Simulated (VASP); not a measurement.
Here is a VASP 6.6.1 calculation.

POSCAR

```
CaF2
1.0
    0.0000000000      2.7490866198      2.7490866198
    2.7490866198      0.0000000000      2.7490866198
    2.7490866198      2.7490866198      0.0000000000
Ca F
1 2
Direct
    0.0000000000      0.0000000000      0.0000000000
    0.7500000000      0.7500000000      0.7500000000
    0.2500000000      0.2500000000      0.2500000000
```

The input INCAR.step1:

```
ALGO = Normal
EDIFF = 1E-5
ENCUT = 660
GGA = PE
GGA_COMPAT = F
ISMEAR = -1
LASPH = T
LCHARG = F
LREAL = F
LWAVE = T
NBANDS = 19
NELM = 120
PREC = Accurate
SIGMA = 0.05
```

File INCAR.step2:

```
ALGO = Normal
EDIFF = 1E-6
ENCUT = 660
GGA_COMPAT = F
ISIF = 2
ISMEAR = -1
ISTART = 1
LASPH = T
LCHARG = F
LMIXTAU = T
LREAL = F
LWAVE = F
METAGGA = R2SCAN
NBANDS = 19
NELM = 120
PREC = Accurate
SIGMA = 0.05
```

Contents of KPOINTS:

```
k-points
0
Gamma
  8 8 8
```

Potentials or basis: VASP PAW PBE potentials, release 64 (Ca_sv, F).

Command:

```console
$ cat potpaw_PBE.64/Ca_sv/POTCAR potpaw_PBE.64/F/POTCAR > POTCAR
$ cp INCAR.step1 INCAR
$ mpirun -np 1 vasp_std > vasp.out
$ cp INCAR.step2 INCAR
$ mpirun -np 1 vasp_std > vasp.out
```

What does it give for the band gap on the k mesh?

7.84 eV (least direct gap 8.09 eV).

Predict the pressure.

-2.4 GPa.

Caveat: the PAW data sets were made with another functional, which shifts forces and pressure a little. A k mesh can miss the band edges.

Cost: the r2SCAN single point behind this (3 atoms in its input) took 3.5 min on one MPI rank of Intel Xeon 8259CL. The host was shared, so the time is rough.
